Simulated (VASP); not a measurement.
## WC: relaxation of cell and atoms with PBEsol

The system is WC.

```
W C
1.0
     2.90600    0.00000    0.00000
    -1.45300    2.51667    0.00000
     0.00000    0.00000    2.83700
W C
1 1
Cartesian
  0.0000 0.0000 0.0000
  0.0000 1.6778 1.4185
```

* Program: VASP 6.6.1
* Task: relaxation of cell and atoms
* Functional: PBEsol
* Potentials or basis: VASP PAW PBE potentials, release 64 (W_sv, C)
* Cutoff: 600 eV
* k mesh: 18 × 18 × 18
* Occupations: gaussian, width 0.1 eV
* Spin: no spin polarisation
* Dipole correction: no
* Further INCAR settings: ALGO = Normal; EDIFF = 1e-06; IBRION = 2; EDIFFG = -0.003; NSW = 80; ISIF = 3

The relaxed volume is 10.32 Å³/atom, the relaxed cell is a = 2.901 Å, b = 2.901 Å, c = 2.831 Å, α = 90.00°, β = 90.00°, γ = 120.00° and the space group after relaxing (to 0.1 Å) is P-6m2 (No. 187). The energy gained by relaxing is 0.4 meV/atom, the ionic steps are 3 and the pressure after relaxing is 0.0 GPa. The band gap on the k mesh is zero (bands 9 and 10 overlap by 1.28 eV).

The path:
| step | energy change (eV) | largest force (eV/Å) | pressure (GPa) | volume (Å³) |
| --- | --- | --- | --- | --- |
| 1 | 0.0000 | 0.0000 | -2.27 | 20.75 |
| 2 | 0.0061 | 0.0000 | 6.81 | 20.31 |
| 3 | -0.0008 | 0.0000 | -0.02 | 20.63 |

Final structure:
```
W C
1.0
     2.90132    0.00000    0.00000
    -1.45066    2.51262    0.00000
     0.00000    0.00000    2.83051
W C
1 1
Direct
  0.00000 0.00000 0.00000
  0.33333 0.66667 0.50000
```

Levels at points of the mesh, in eV from the Fermi level:
```tsv
k point	band 7	band 8	band 9	band 10	band 11	band 12
(0.00, 0.00, 0.00)	-3.35	-3.35	0.12	3.25	3.25	5.69
(0.50, 0.00, 0.00)	-3.63	-3.61	-0.44	2.35	4.57	4.94
(0.00, 0.00, 0.50)	-2.02	-2.02	-0.60	-0.60	3.72	4.54
(0.50, 0.00, 0.50)	-4.35	-4.19	0.30	4.48	5.37	6.72
```

Wall time 88 s on 1 thread of Intel(R) Xeon(R) Platinum 8488C (Sapphire Rapids), on a shared host, peak memory 0.26 GiB.

Caveat: the PAW data sets were made with another functional, which shifts forces and pressure a little; spin-orbit coupling is left out, which moves the levels of the heavy elements.
